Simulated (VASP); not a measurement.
A run of VASP 6.6.1 is set up as follows.

The input INCAR:

```
ALGO = Normal
EDIFF = 1E-6
ENCUT = 520
GGA = PE
ISIF = 2
ISMEAR = 0
IVDW = 12
LASPH = T
LCHARG = F
LREAL = F
LWAVE = F
NBANDS = 64
NELM = 60
PREC = Accurate
SIGMA = 0.05
```

File KPOINTS:

```
k-points
0
Gamma
  6 6 6
```

POSCAR

```
SnO2
1.0
    3.2373377712      1.8690778337      4.2908446647
   -3.2373377712      1.8690778337      4.2908446647
    0.0000000000     -3.7381556673      4.2908446647
Sn O
4 8
Direct
    0.8599645578      0.8671861082      0.8671861078
    0.3599997997      0.3671852780      0.8671900562
    0.3599997997      0.8671900566      0.3671852777
    0.8599785454      0.3671902281      0.3671902278
    0.1451301449      0.6091627889      0.6091627847
    0.6451499791      0.1092229961      0.6091883187
    0.6451499791      0.6091883229      0.1092229919
    0.6200220514      0.6025949901      0.6025949968
    0.1451389511      0.1092108557      0.1092108515
    0.1200680818      0.1025396467      0.6025570374
    0.1200680818      0.6025570306      0.1025396534
    0.6200753126      0.1025680515      0.1025680583
```

Potentials or basis: VASP PAW PBE potentials, release 64 (Sn_d, O).

The run is started by

```console
$ cat potpaw_PBE.64/Sn_d/POTCAR potpaw_PBE.64/O/POTCAR > POTCAR
$ mpirun -np 1 vasp_std > vasp.out
```

Problem. Predict the dispersion energy per atom.

Solution. -0.201 eV.

Problem. What does it give for the band gap on the k mesh?

Solution. 1.53 eV.

Problem. Predict the pressure.

Solution. 2.5 GPa.

Forces in eV/Å, atoms in the order of the input:
```
Sn   1.442  0.833  0.150
Sn   1.436  0.832  0.147
Sn   1.438  0.828  0.147
Sn   1.440  0.831  0.153
O   -0.886 -0.512 -0.322
O   -0.887 -0.514 -0.327
O   -0.888 -0.511 -0.327
O   -0.549 -0.317  0.175
O   -0.886 -0.511 -0.326
O   -0.554 -0.320  0.177
O   -0.554 -0.319  0.177
O   -0.552 -0.319  0.175
```

Caveat: the cell differs from its parent crystal (atoms displaced along several vibrational modes); spin-orbit coupling is left out, which moves the levels of the heavy elements; forces of over 1 eV/Å act on the atoms, so gaps and moduli don't describe the material at rest.

Run time: the PBE+D3(BJ) single point behind this (12 atoms in its input) took 8.2 min (wall time) on one MPI rank of Intel Xeon 6975P-C (Granite Rapids). The host was shared with other jobs.
